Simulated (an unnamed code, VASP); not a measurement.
**Sc2SnSe5: VASP beside the unnamed code**

```
Sc Sn Se
1.0
     3.87676    0.00000    0.00000
    -1.93838    3.35738    0.00000
     0.00000    0.00000   17.45609
Sc Sn Se
2 1 5
Direct
  0.66667 0.33333 0.39766
  0.33333 0.66667 0.60234
  0.00000 0.00000 0.00000
  0.66667 0.33333 0.09126
  0.33333 0.66667 0.90874
  0.33333 0.66667 0.32041
  0.66667 0.33333 0.67959
  0.00000 0.00000 0.50000
```

Alike in both runs: functional PBE; k mesh 12 × 12 × 2; occupations gaussian, width 0.02 eV; no spin polarisation.

The unnamed code relaxed the structure, and its values are those at the end. VASP's run is a single point on that final structure, the one shown.

```csv
,VASP,unnamed code
version,VASP 6.6.1,unnamed code
potentials or method,"VASP PAW PBE potentials, release 64 (Sc_sv, Sn_d, Se)","scalar-relativistic, plane waves, PAW"
plane-wave cutoff (eV),520,420
valence electrons in the cell,66,116
```

VASP gave:

```
gap on the k mesh at the Fermi level (eV) : 0.79
least direct gap on the mesh (eV)         : 1.09
pressure (GPa)                            : 0.1
rms of the force components (eV/Å)        : 0.010
```

Question: Which values does the unnamed code return?

Answer: gap on the k mesh at the Fermi level (eV): 0.79; least direct gap on the mesh (eV): 1.09; pressure (GPa): 0.0; rms of the force components (eV/Å): 0.002.

VASP's potentials hold 66 valence electrons a cell and the unnamed code's 116, so a difference there can come from the potentials and not from the codes.

Run times:

|  | VASP | unnamed code |
| --- | --- | --- |
| wall time | not given | 150 s |
| run on | 1 core | 1 thread |
| processor | Intel Xeon 6975P-C (Granite Rapids) | Intel Xeon 6975P-C (Granite Rapids) |
| launch command | `mpirun -np 1 vasp_std > vasp.out` | `dft run input.yaml --threads 1 --pin off --max-ram 2560MiB --backend cpu --events-out ev --progress --plain --runs-dir out` |

Each run was timed once on a host shared with other jobs, which can slow it. The unnamed code's time covers its whole relaxation, of 7 steps. The unnamed code was a development build.
